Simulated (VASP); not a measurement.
# PbS in VASP: notebook

Runs on PbS. Level: PBE. Tasks: single point.

All numbers are computed with VASP 6.6.1; they aren't measurements. Logs are shortened: lines on timing, memory, paths and dates and some standing lists are left out, and cuts for length are marked.

### Step 1. The cell of the first run

The typed cell holds 2 atoms: a = 4.248 Å, b = 4.248 Å, c = 4.248 Å, α = 120.01°, β = 120.01°, γ = 89.99°.

The cell was generated, and may not be a known phase.

### Step 2. Single point, PBE

Input file INCAR:

```
PREC = Accurate ; ENCUT = 520
EDIFF = 1E-6 ; ISMEAR = 0
SIGMA = 0.02 ; LREAL = False
LASPH = True ; NELM = 60
ALGO = Normal ; ISIF = 2
LWAVE = False ; LCHARG = True
GGA = PE ; LELF = True
LVHAR = True ; NBANDS = 17
```

Input file KPOINTS:

```
regular mesh
0
Gamma
  10 10 10
```

Input file POSCAR:

```
PbS
1.0
   -2.1240616417      2.1240616417      3.0043599809
    2.1240616417     -2.1240616417      3.0043599809
    2.1240616417      2.1240616417     -3.0043599809
Pb S
1 1
Direct
    0.5000000000      0.5000000000      0.0000000000
    0.0000000000      0.0000000000      0.0000000000
```

Potentials or basis: VASP PAW PBE potentials, release 64 (Pb_d, S).

Started as:

```bash
$ cat potpaw_PBE.64/Pb_d/POTCAR potpaw_PBE.64/S/POTCAR > POTCAR
$ mpirun -np 1 vasp_std > vasp.out
```

OUTCAR:

```text
PREC = Accurate
   ENCUT = 520
   EDIFF = 1E-6
   ISMEAR = 0
   LREAL = False
   LASPH = True
   NELM = 60
   ISIF = 2
   GGA = PE

 ion  position               nearest neighbor table
   1  0.500  0.500  0.000-   2 3.00   2 3.00   2 3.00   2 3.00   2 3.00   2 3.00
   2  0.000  0.000  0.000-   1 3.00   1 3.00   1 3.00   1 3.00   1 3.00   1 3.00

  LATTYP: Found a body centered tetragonal cell.
 ALAT       =     4.2481232834
 C/A-ratio  =     1.4144410510

  Lattice vectors:

 A1 = (  -2.1240616417,   2.1240616417,   3.0043599809)
 A2 = (   2.1240616417,  -2.1240616417,   3.0043599809)
 A3 = (   2.1240616417,   2.1240616417,  -3.0043599809)

Analysis of symmetry for initial positions (statically):
=====================================================================
 Subroutine PRICEL returns:
 Original cell was already a primitive cell.

 Routine SETGRP: Setting up the symmetry group for a
 body centered tetragonal supercell.

 Subroutine GETGRP returns: Found 16 space group operations
 (whereof 16 operations were pure point group operations)
 out of a pool of 16 trial point group operations.

The static configuration has the point symmetry D_4h.

Analysis of symmetry for dynamics (positions and initial velocities):
=====================================================================
 Subroutine PRICEL returns:
 Original cell was already a primitive cell.

 Routine SETGRP: Setting up the symmetry group for a
 body centered tetragonal supercell.

 Subroutine GETGRP returns: Found 16 space group operations
 (whereof 16 operations were pure point group operations)
 out of a pool of 16 trial point group operations.

The dynamic configuration has the point symmetry D_4h.

 Subroutine INISYM returns: Found 16 space group operations
 (whereof 16 operations are pure point group operations),
 and found     1 'primitive' translations

----------------------------------------------------------------------------------------

                                     Primitive cell

  volume of cell :      54.2183

  direct lattice vectors                    reciprocal lattice vectors
    -2.124061642  2.124061642  3.004359981     0.000000000  0.235398065  0.166424797
     2.124061642 -2.124061642  3.004359981     0.235398065  0.000000000  0.166424797
     2.124061642  2.124061642 -3.004359981     0.235398065  0.235398065  0.000000000

  length of vectors
     4.248464971  4.248464971  4.248464971     0.288287117  0.288287117  0.332903136

  position of ions in fractional coordinates (direct lattice)
     0.500000000  0.500000000  0.000000000
     0.000000000  0.000000000  0.000000000

  ion indices of the primitive-cell ions
   primitive index   ion index
                 1           1
                 2           2

----------------------------------------------------------------------------------------

 KPOINTS: regular mesh

Automatic generation of k-mesh.
 Grid dimensions read from file:
 generate k-points for:   10   10   10

 Generating k-lattice:

  Cartesian coordinates                     Fractional coordinates (reciprocal lattice)
     0.000000000  0.023539806  0.016642480     0.100000000 -0.000000000  0.000000000
     0.023539806  0.000000000  0.016642480    -0.000000000  0.100000000  0.000000000
     0.023539806  0.023539806  0.000000000     0.000000000  0.000000000  0.100000000

  Length of vectors
     0.028828712  0.028828712  0.033290314

  Shift w.r.t. Gamma in fractional coordinates (k-lattice)
     0.000000000  0.000000000  0.000000000

 Subroutine IBZKPT returns following result:
 ===========================================

 Found    102 irreducible k-points:

 Following reciprocal coordinates:
            Coordinates               Weight
  0.000000  0.000000  0.000000      1.000000
  0.100000  0.000000 -0.000000      8.000000
  0.200000  0.000000 -0.000000      8.000000
  0.300000  0.000000  0.000000      8.000000
  0.400000  0.000000  0.000000      8.000000
  0.500000  0.000000 -0.000000      4.000000
[... 16 lines left out ...]
  0.300000  0.300000 -0.000000      8.000000
  0.400000  0.300000 -0.000000     16.000000
 [... further k-points ...]
   k-points           NKPTS =    102   k-points in BZ     NKDIM =    102   number of bands    NBANDS=     17
   number of dos      NEDOS =    301   number of ions     NIONS =      2
   total plane-waves  NPLWV =  32768
   dimension x,y,z NGX =    32 NGY =   32 NGZ =   32
   dimension x,y,z NGXF=    64 NGYF=   64 NGZF=   64
   ions per type =               1   1
   NGX,Y,Z   is equivalent  to a cutoff of  12.52, 12.52, 12.52 a.u.
   NGXF,Y,Z  is equivalent  to a cutoff of  25.04, 25.04, 25.04 a.u.
 SYSTEM =  unknown system
   PREC   = accura    normal or accurate (medium, high low for compatibility)
   ISTART =      0    job   : 0-new  1-cont  2-samecut
   ICHARG =      2    charge: 1-file 2-atom 10-const
   ISPIN  =      1    spin polarized calculation?
   LNONCOLLINEAR =      F non collinear calculations
   LSORBIT =      F    spin-orbit coupling
   LASPH  =      T    aspherical Exc in radial PAW
   ENCUT  =  520.0 eV  38.22 Ry    6.18 a.u.   7.90  7.90  7.90*2*pi/ulx,y,z
   NELM   =     60;   NELMIN=  2; NELMDL= -5     # of ELM steps
   EDIFF  = 0.1E-05   stopping-criterion for ELM
   LREAL  =      F    real-space projection
   EDIFFG = 0.1E-04   stopping-criterion for IOM
   NSW    =      0    number of steps for IOM
   IBRION =     -1    ionic relax: 0-MD 1-quasi-New 2-CG
   NFREE  =      0    steps in history (QN), initial steepest desc. (CG)
   ISIF   =      2    stress and relaxation
   ISYM   =      2    0-nonsym 1-usesym 2-fastsym
   POTIM  = 0.5000    time-step for ionic-motion
   TEBEG  =    0.0;   TEEND  =   0.0 temperature during run
   PSTRESS=    0.0 pullay stress
   NELECT =      20.0000    total number of electrons
   NUPDOWN=      -1.0000    fix difference up-down
   EMIN   =  10.00;   EMAX   =-10.00  energy-range for DOS
   EFERMI =   0.00;   METHOD = LEGACY
   ISMEAR =     0;   SIGMA  =   0.02  broadening in eV -4-tet -1-fermi 0-gaus
   EFERMI_NEDOS =   21; number of points for ismear=-14 and -15
   IALGO  =     38    algorithm
   IMIX   =      4    mixing-type and parameters
     AMIX     =   0.40;   BMIX     =  1.00
     AMIX_MAG =   1.60;   BMIX_MAG =  1.00
  volume/ion in A,a.u.               =      27.11       182.94
  Fermi-wavevector in a.u.,A,eV,Ry     =   1.174094  2.218715 18.755578  1.378496
  Thomas-Fermi vector in A             =   2.310496
   LORBIT       =      0    0 simple, 1 ext, 2 COOP (PROOUT), +10 PAW based schemes
   GGA     = PE    functional components
   LHFCALC =     F    Hartree Fock is set to
   AEXX    =    0.0000 exact exchange contribution
   IVDW    =     0    specifies the selected vdW correction
   LEPSILON=     F    determine dielectric tensor
   LRPA    =     F    only Hartree local field effects (RPA)
 non-spin polarized calculation
 Gauss-broadening in eV      SIGMA  =   0.02
  energy-cutoff  :      520.00
  volume of cell :       54.22
 maximum number of plane-waves:      1476
   NGX = 15   NGY = 15   NGZ = 15

 number of electron      20.0000003 magnetization

 Free energy of the ion-electron system (eV)
  ---------------------------------------------------
  ext. energy  EPLUGINS =         0.00000000
  ---------------------------------------------------
  free energy    TOTEN  =        -8.76949511 eV

  energy without entropy =       -8.76949511  energy(sigma->0) =       -8.76949511

 E-fermi :   5.4309     XC(G=0):  -9.5024

 val. band max:        5.2870170426   @ k =   0.5000   0.0000  -0.0000
 cond. band min:       5.7847039602   @ k =   0.5000   0.0000  -0.0000
 fundamental gap:      0.4976869177
 Fermi energy:         5.4308620245

 k-point     1 :       0.0000    0.0000    0.0000
  band No.  band energies     occupation
      1     -11.4418      2.00000
      2     -11.4418      2.00000
      3     -11.4417      2.00000
      4     -11.4245      2.00000
      5     -11.4244      2.00000
      6      -7.9319      2.00000
[... 9 lines left out ...]
     16      12.1524      0.00000
     17      14.0917      0.00000

 k-point     2 :       0.1000    0.0000   -0.0000
  band No.  band energies     occupation
      1     -11.4413      2.00000
      2     -11.4396      2.00000
      3     -11.4396      2.00000
      4     -11.4253      2.00000
      5     -11.4252      2.00000
      6      -7.8514      2.00000
[... 9 lines left out ...]
     16      12.3911      0.00000
     17      14.8688      0.00000

 k-point     3 :       0.2000    0.0000   -0.0000
  band No.  band energies     occupation
      1     -11.4402      2.00000
      2     -11.4395      2.00000
      3     -11.4395      2.00000
      4     -11.4219      2.00000
      5     -11.4219      2.00000
      6      -7.6212      2.00000
[... 9 lines left out ...]
     16      12.9561      0.00000
     17      16.2971      0.00000

 k-point     4 :       0.3000    0.0000    0.0000
  band No.  band energies     occupation
      1     -11.4456      2.00000
      2     -11.4455      2.00000
      3     -11.4391      2.00000
      4     -11.4117      2.00000
      5     -11.4116      2.00000
      6      -7.2837      2.00000
[... 9 lines left out ...]
     16      13.7908      0.00000
     17      17.4760      0.00000
[... 343 lines left out ...]
      1     -11.4534      2.00000
      2     -11.4492      2.00000
      3     -11.4243      2.00000
      4     -11.4242      2.00000
      5     -11.4168      2.00000
      6      -7.5099      2.00000
[... 9 lines left out ...]
     16      14.4129      0.00000
     17      14.9103      0.00000

 k-point    23 :       0.3000    0.3000   -0.0000
  band No.  band energies     occupation
      1     -11.4839      2.00000
      2     -11.4322      2.00000
      3     -11.4233      2.00000
      4     -11.4198      2.00000
      5     -11.4063      2.00000
      6      -6.5916      2.00000
[... 9 lines left out ...]
     16      14.8080      0.00000
     17      16.6212      0.00000

 k-point    24 :       0.4000    0.3000   -0.0000
  band No.  band energies     occupation
      1     -11.5029      2.00000
      2     -11.4369      2.00000
      3     -11.4249      2.00000
      4     -11.4096      2.00000
      5     -11.3985      2.00000
      6      -6.4735      2.00000
[... 9 lines left out ...]
     16      15.5088      0.00000
     17      17.4981      0.00000

 [... further k-points ...]

------------------------ aborting loop because EDIFF is reached ----------------------------------------

  FORCE on cell =-STRESS in cart. coord.  units (eV):
  Direction    XX          YY          ZZ          XY          YZ          ZX
  --------------------------------------------------------------------------------------
  -------------------------------------------------------------------------------------
  Total       -0.0133706     -0.0133706     -0.0192529      0.0000000      0.0000000      0.0000000
  in kB       -0.3951081     -0.3951081     -0.5689336      0.0000000      0.0000000      0.0000000
  external PRESSURE =      -0.4530499 kB  Pullay stress =       0.0000000 kB

 VOLUME and BASIS-vectors are now :
 -----------------------------------------------------------------------------
  energy-cutoff  :      520.00
  volume of cell :       54.22
      direct lattice vectors                 reciprocal lattice vectors
    -2.124061642  2.124061642  3.004359981     0.000000000  0.235398065  0.166424797
     2.124061642 -2.124061642  3.004359981     0.235398065  0.000000000  0.166424797
     2.124061642  2.124061642 -3.004359981     0.235398065  0.235398065  0.000000000

 POSITION                                       TOTAL-FORCE (eV/Angst)
 -----------------------------------------------------------------------------------
      0.00000      0.00000      3.00436        -0.000000      0.000000     -0.000000
      0.00000      0.00000      0.00000         0.000000     -0.000000      0.000000
 -----------------------------------------------------------------------------------
    total drift:                               -0.000000      0.000000     -0.000000

  FREE ENERGIE OF THE ION-ELECTRON SYSTEM (eV)
  ---------------------------------------------------
  free  energy   TOTEN  =        -8.7694951141 eV

  energy  without entropy=       -8.7694951141  energy(sigma->0) =       -8.76949511
```

It took 51 s on 1 thread of Intel Xeon Platinum 8259CL at 2.50GHz (Skylake/Cascade Lake), shared host; peak memory 0.24 GiB.

What came out:

```yaml
Free_energy: -8.7695 eV
Pressure: 0.0 GPa
Band_gap_on_the_k_mesh: 0.50 eV
```

Caveat: spin-orbit coupling is left out, which moves the levels of the heavy elements.

### Step 3. Single point, PBE

Input file INCAR:

```
PREC     = Accurate       # precision mode
ENCUT    = 520            # plane-wave cutoff, eV
EDIFF    = 1E-6           # SCF threshold, eV
ISMEAR   = 0              # smearing method
SIGMA    = 0.02           # smearing width, eV
LREAL    = F              # projectors in reciprocal space
LASPH    = T              # aspherical terms in the spheres
NELM     = 100            # most SCF steps
ALGO     = Normal         # electronic algorithm
ISIF     = 2              # what is computed and relaxed
LWAVE    = F              # write WAVECAR
LCHARG   = F              # write CHGCAR
GGA      = PE             # functional
NBANDS   = 17             # bands
```

Input file KPOINTS:

```
Automatic mesh
0
Gamma
  10 10 10
```

Input file POSCAR:

```
PbS
1.0
   -2.1243460720      2.1243460720      3.0047974867
    2.1243460720     -2.1243460720      3.0047974867
    2.1243460720      2.1243460720     -3.0047974867
Pb S
1 1
Direct
    0.5010918958      0.5010918958      0.0000000000
    1.0002734075      1.0002734075      0.0000000000
```

Potentials or basis: VASP PAW PBE potentials, release 64 (Pb_d, S).

Started as:

```bash
$ cat potpaw_PBE.64/Pb_d/POTCAR potpaw_PBE.64/S/POTCAR > POTCAR
$ mpirun -np 1 vasp_std > vasp.out
```

It took 49 s on 1 thread of Intel Xeon Platinum 8259CL at 2.50GHz (Skylake/Cascade Lake), shared host; peak memory 0.23 GiB.

Results (log left out):

| Quantity | Value |
| --- | --- |
| Free energy | -8.7695 eV |
| Pressure | -0.1 GPa |
| Band gap on the k mesh | 0.50 eV |

Levels at points of the mesh, in eV from the valence-band top:
| k point | band 8 | band 9 | band 10 | band 11 | band 12 | band 13 |
| --- | --- | --- | --- | --- | --- | --- |
| (0.00, 0.00, 0.00) | -1.94 | -1.94 | -1.94 | 5.13 | 5.14 | 5.14 |
| (0.50, 0.00, 0.00) | -1.58 | -1.58 | 0.00 | 0.50 | 2.08 | 2.08 |
| (0.50, 0.50, 0.00) | -4.83 | -3.15 | -3.15 | 4.07 | 5.48 | 5.57 |
| (0.50, 0.50, 0.50) | -4.83 | -3.15 | -3.15 | 4.07 | 5.48 | 5.58 |

Caveat: spin-orbit coupling is left out, which moves the levels of the heavy elements.
